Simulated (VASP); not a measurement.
# InAs (F-43m) in VASP: further runs, part 2 of 2

VASP 6.6.1.

## 4. Single point, PBEsol

This run uses another cell than the first one, of 28.19 Å³/atom.

Input file INCAR:

```
  ALGO = Normal
  EDIFF = 1E-6
  ENCUT = 500
  GGA = PS
  GGA_COMPAT = False
  ISIF = 2
  ISMEAR = 0
  LASPH = True
  LCHARG = False
  LREAL = False
  LWAVE = False
  NBANDS = 16
  NELM = 120
  PREC = Accurate
  SIGMA = 0.1
```

Input file KPOINTS:

```
k-points
0
Gamma
  12 12 12
```

Input file POSCAR:

```
InAs
1.0
    0.0000000000      3.0435759578      3.0435759578
    3.0435759578      0.0000000000      3.0435759578
    3.0435759578      3.0435759578      0.0000000000
In As
1 1
Direct
    0.0000000000      0.0000000000      0.0000000000
    0.2500000000      0.2500000000      0.2500000000
```

Potentials or basis: VASP PAW PBE potentials, release 64 (In_d, As).

The run is started by

```bash
$ cat potpaw_PBE.64/In_d/POTCAR potpaw_PBE.64/As/POTCAR > POTCAR
$ mpirun -np 1 vasp_std > vasp.out
```

OUTCAR:

```text
EDIFF = 1E-6
   ENCUT = 500
   GGA = PS
   ISIF = 2
   ISMEAR = 0
   LASPH = True
   LREAL = False
   NELM = 120
   PREC = Accurate

 ion  position               nearest neighbor table
   1  0.000  0.000  0.000-   2 2.64   2 2.64   2 2.64   2 2.64
   2  0.250  0.250  0.250-   1 2.64   1 2.64   1 2.64   1 2.64

  LATTYP: Found a face centered cubic cell.
 ALAT       =     6.0871519156

  Lattice vectors:

 A1 = (   0.0000000000,   3.0435759578,   3.0435759578)
[... 642 lines left out ...]
------------------------ aborting loop because EDIFF is reached ----------------------------------------

  FORCE on cell =-STRESS in cart. coord.  units (eV):
  Direction    XX          YY          ZZ          XY          YZ          ZX
  --------------------------------------------------------------------------------------
  -------------------------------------------------------------------------------------
  Total        0.0294669      0.0294669      0.0294669      0.0000000      0.0000000      0.0000000
  in kB        0.8372651      0.8372651      0.8372651      0.0000000      0.0000000      0.0000000
  external PRESSURE =       0.8372651 kB  Pullay stress =       0.0000000 kB

 VOLUME and BASIS-vectors are now :
 -----------------------------------------------------------------------------
  energy-cutoff  :      500.00
  volume of cell :       56.39
      direct lattice vectors                 reciprocal lattice vectors
     0.000000000  3.043575958  3.043575958    -0.164280441  0.164280441  0.164280441
     3.043575958  0.000000000  3.043575958     0.164280441 -0.164280441  0.164280441
     3.043575958  3.043575958  0.000000000     0.164280441  0.164280441 -0.164280441

 POSITION                                       TOTAL-FORCE (eV/Angst)
 -----------------------------------------------------------------------------------
      0.00000      0.00000      0.00000         0.000000      0.000000      0.000000
      1.52179      1.52179      1.52179        -0.000000     -0.000000     -0.000000
 -----------------------------------------------------------------------------------
    total drift:                               -0.000000     -0.000000     -0.000000

  FREE ENERGIE OF THE ION-ELECTRON SYSTEM (eV)
  ---------------------------------------------------
  free  energy   TOTEN  =        -8.4906500517 eV

  energy  without entropy=       -8.4904971169  energy(sigma->0) =       -8.49057358
```

OSZICAR:

```text
N       E                     dE             d eps       ncg     rms          rms(c)
DAV:   1     0.112197128113E+03    0.11220E+03   -0.81306E+03  2320   0.117E+03
DAV:   2    -0.120608337910E+01   -0.11340E+03   -0.10856E+03  2544   0.293E+02
DAV:   3    -0.858582769291E+01   -0.73797E+01   -0.73421E+01  2968   0.737E+01
DAV:   4    -0.877283364319E+01   -0.18701E+00   -0.18697E+00  2904   0.130E+01
DAV:   5    -0.878134733635E+01   -0.85137E-02   -0.85136E-02  3432   0.235E+00    0.432E+00
DAV:   6    -0.852234738897E+01    0.25900E+00   -0.38085E-01  3616   0.111E+01    0.236E+00
DAV:   7    -0.849182289744E+01    0.30524E-01   -0.10271E-01  3208   0.314E+00    0.677E-01
DAV:   8    -0.849032081422E+01    0.15021E-02   -0.12409E-02  2936   0.125E+00    0.190E-01
DAV:   9    -0.849056023431E+01   -0.23942E-03   -0.84731E-04  2840   0.254E-01    0.106E-01
DAV:  10    -0.849063124984E+01   -0.71016E-04   -0.12180E-04  3376   0.157E-01    0.624E-02
DAV:  11    -0.849065027087E+01   -0.19021E-04   -0.48628E-05  2720   0.956E-02    0.420E-02
DAV:  12    -0.849065005166E+01    0.21920E-06   -0.45150E-06  2664   0.227E-02
   1 F= -.84906501E+01 E0= -.84905736E+01  d E =-.152935E-03
```

stdout:

```text
POSCAR found type information on POSCAR InAs
 POSCAR found :  2 types and       2 ions
 scaLAPACK will be used
 -----------------------------------------------------------------------------
|                                                                             |
|                                                                             |
|     You enforced a specific xc type in the INCAR file but a different       |
|     I HOPE YOU KNOW WHAT YOU ARE DOING!                                     |
|                                                                             |
 -----------------------------------------------------------------------------

 LDA part: xc-table for (Slater+PW92), standard interpolation
 POSCAR, INCAR and KPOINTS ok, starting setup
 FFT: planning ... GRIDC
 FFT: planning ... GRID_SOFT
 FFT: planning ... GRID
 WAVECAR not read
 entering main loop
```

Run time: 26 s. Hardware: 1 thread of Intel Xeon 8481C, shared host; peak memory 0.22 GiB.

Results:

```
Free energy            : -8.4907 eV
Pressure               : 0.1 GPa
Band gap on the k mesh : zero (filled and empty bands touch)
```

Levels at points of the mesh, in eV from the Fermi level:
```csv
k point,band 7,band 8,band 9,band 10,band 11,band 12
"(0.00, 0.00, 0.00)",-0.44,-0.06,-0.06,-0.06,3.79,3.79
"(0.50, 0.00, 0.00)",-5.77,-1.03,-1.03,0.77,4.55,4.55
"(0.50, 0.50, 0.00)",-5.86,-2.34,-2.34,1.41,1.92,8.89
```

Caveat: semilocal functionals underestimate gaps, and a narrow one can read as zero; the PAW data sets were made with another functional, which shifts forces and pressure a little; spin-orbit coupling is left out, which moves the levels of the heavy elements.

## 5. Overview

| task | cell | k mesh | gap on the mesh (eV) | pressure (GPa) |
| --- | --- | --- | --- | --- |
| relaxation of cell and atoms | relaxed from a = 4.318 Å, angles 60.0°, 2 atoms | 12 × 12 × 12 | none | 0.0 |
| single point | a = 4.318 Å, angles 60.0°, 2 atoms | 6 × 6 × 6 | none | -0.4 |
| single point | a = 4.304 Å, angles 60.0°, 2 atoms | 12 × 12 × 12 | none | 0.1 |

Alike in all rows: level PBEsol; potentials or basis VASP PAW PBE potentials, release 64 (In_d, As); no spin polarisation; cutoff (eV) 500; smearing gaussian 0.1 eV.

Caveats: semilocal functionals underestimate gaps, and a narrow one can read as zero; the PAW data sets were made with another functional, which shifts forces and pressure a little; spin-orbit coupling is left out, which moves the levels of the heavy elements.

Total energies depend on the potentials used, so only differences within one code and one set of settings carry meaning.
